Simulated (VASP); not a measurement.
# Cl: relaxation of shape and atoms at fixed volume with PBE

Cl:

```
CELL_PARAMETERS angstrom
3.60306 0.00000 0.00000
-1.80153 3.12034 0.00000
0.00000 0.00000 3.87462
ATOMIC_POSITIONS crystal
Cl 0.33333 0.66667 0.25000
Cl 0.66667 0.33333 0.75000
```

| Property | Result |
| --- | --- |
| Program | VASP 6.6.1 |
| Task | relaxation of shape and atoms at fixed volume |
| Functional | PBE |
| Potentials or basis | VASP PAW PBE potentials, release 64 (Cl) |
| Cutoff | 500 eV |
| k mesh | 14 × 14 × 8 |
| Occupations | fermi-dirac, width 0.08 eV |
| Spin | no spin polarisation |
| Dipole correction | no |
| Further INCAR settings | ALGO = Normal; EDIFF = 1e-07; IBRION = 2; EDIFFG = -0.005; NSW = 50; ISIF = 4 |

```
Energy gained by relaxing : 1.2 meV/atom
Ionic steps               : 4
Pressure after relaxing   : 1.4 GPa
Band gap on the k mesh    : zero (bands 7 and 8 overlap by 1.93 eV)
```

Step by step:
| step | energy change (eV) | largest force (eV/Å) | pressure (GPa) | volume (Å³) |
| --- | --- | --- | --- | --- |
| 1 | 0.0000 | 0.0000 | 1.75 | 43.56 |
| 2 | -0.0011 | 0.0000 | 1.65 | 43.56 |
| 3 | -0.0024 | 0.0000 | 1.40 | 43.56 |
| 4 | -0.0025 | 0.0000 | 1.37 | 43.56 |

Final structure:
```cif
data_structure
_symmetry_space_group_name_H-M 'P 1'
_symmetry_Int_Tables_number 1
_cell_length_a 3.5726
_cell_length_b 3.5726
_cell_length_c 3.9410
_cell_angle_alpha 90.000
_cell_angle_beta 90.000
_cell_angle_gamma 120.000
_cell_volume 43.56
loop_
_atom_site_label
_atom_site_type_symbol
_atom_site_fract_x
_atom_site_fract_y
_atom_site_fract_z
_atom_site_occupancy
Cl1 Cl 0.33333 0.66667 0.25000 1
Cl2 Cl 0.66667 0.33333 0.75000 1
```

Levels at points of the mesh, in eV from the Fermi level:
```csv
k point,band 3,band 4,band 5,band 6,band 7,band 8,band 9,band 10,band 11
"(0.00, 0.00, 0.00)",-4.21,-2.08,-2.08,-0.19,-0.19,0.92,7.49,8.64,12.09
"(0.50, 0.00, 0.00)",-3.69,-3.03,-2.70,-1.55,-1.17,0.29,7.45,11.44,11.68
"(0.00, 0.00, 0.50)",-1.96,-1.96,-1.13,-1.13,-1.13,-1.13,10.40,10.40,11.04
"(0.50, 0.00, 0.50)",-4.75,-4.75,-1.64,-1.64,0.13,0.13,9.65,9.65,14.07
```

Run time: 110 s on 1 thread of Intel Xeon 8481C, with other jobs on the host, peak memory 0.18 GiB.
